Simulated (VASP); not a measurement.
In3Se: relaxation of cell and atoms with PBE

The system is In3Se.

```
CELL_PARAMETERS angstrom
-2.98733 2.98733 2.98733
2.98733 -2.98733 2.98733
2.98733 2.98733 -2.98733
ATOMIC_POSITIONS crystal
In 0.00000 0.50000 0.50000
In 0.50000 0.00000 0.50000
In 0.50000 0.50000 0.00000
Se 0.00000 0.00000 0.00000
```

The cell was generated, and may not be a known phase.

| Item | Value |
| --- | --- |
| Program | VASP 6.6.1 |
| Task | relaxation of cell and atoms |
| Functional | PBE |
| Potentials or basis | VASP PAW PBE potentials, release 64 (In_d, Se) |
| Cutoff | 600 eV |
| k mesh | 12 × 12 × 12 |
| Occupations | gaussian, width 0.1 eV |
| Spin | no spin polarisation |
| Dipole correction | no |
| Further INCAR settings | ALGO = Normal; EDIFF = 1e-06; IBRION = 2; EDIFFG = -0.01; NSW = 100; ISIF = 3 |

The relaxed volume is 27.94 Å³/atom. The relaxed cell is a = 5.256 Å, b = 5.256 Å, c = 5.256 Å, α = 109.47°, β = 109.47°, γ = 109.47°, the space group after relaxing (to 0.1 Å) is Im-3m (No. 229) and the energy gained by relaxing is 7.8 meV/atom. The ionic steps are 2. The pressure after relaxing is 0.0 GPa and the band gap on the k mesh is zero (an odd number of electrons rules out a gap without spin polarisation).

Step by step:
| step | energy change (eV) | largest force (eV/Å) | pressure (GPa) | volume (Å³) |
| --- | --- | --- | --- | --- |
| 1 | 0.0000 | 0.0000 | 1.97 | 106.64 |
| 2 | -0.0311 | 0.0000 | 0.04 | 111.77 |

Final structure:
```yaml
crystal:
  lattice:
    - [-3.03452, 3.03452, 3.03452]
    - [3.03452, -3.03452, 3.03452]
    - [3.03452, 3.03452, -3.03452]
  atoms:
    - { symbol: In, position: [0.00000, 0.50000, 0.50000] }
    - { symbol: In, position: [0.50000, 0.00000, 0.50000] }
    - { symbol: In, position: [0.50000, 0.50000, 0.00000] }
    - { symbol: Se, position: [0.00000, 0.00000, 0.00000] }
```

Levels at points of the mesh, in eV from the Fermi level:
| k point | band 19 | band 20 | band 21 | band 22 | band 23 | band 24 | band 25 | band 26 |
| --- | --- | --- | --- | --- | --- | --- | --- | --- |
| (0.00, 0.00, 0.00) | -2.66 | -2.66 | -1.37 | -1.37 | -0.32 | -0.32 | -0.32 | 4.11 |
| (0.50, 0.00, 0.00) | -3.73 | -2.93 | -1.05 | -0.23 | -0.05 | 1.75 | 2.18 | 4.03 |
| (0.50, 0.50, 0.50) | -3.98 | -3.98 | -3.98 | 0.55 | 0.55 | 0.55 | 0.79 | 7.11 |

Wall time 7.6 min on 1 thread of Intel(R) Xeon(R) Platinum 8375C CPU @ 2.90GHz (Ice Lake) (shared host), peak memory 0.42 GiB.

Caveat: spin-orbit coupling is left out, which moves the levels of the heavy elements.
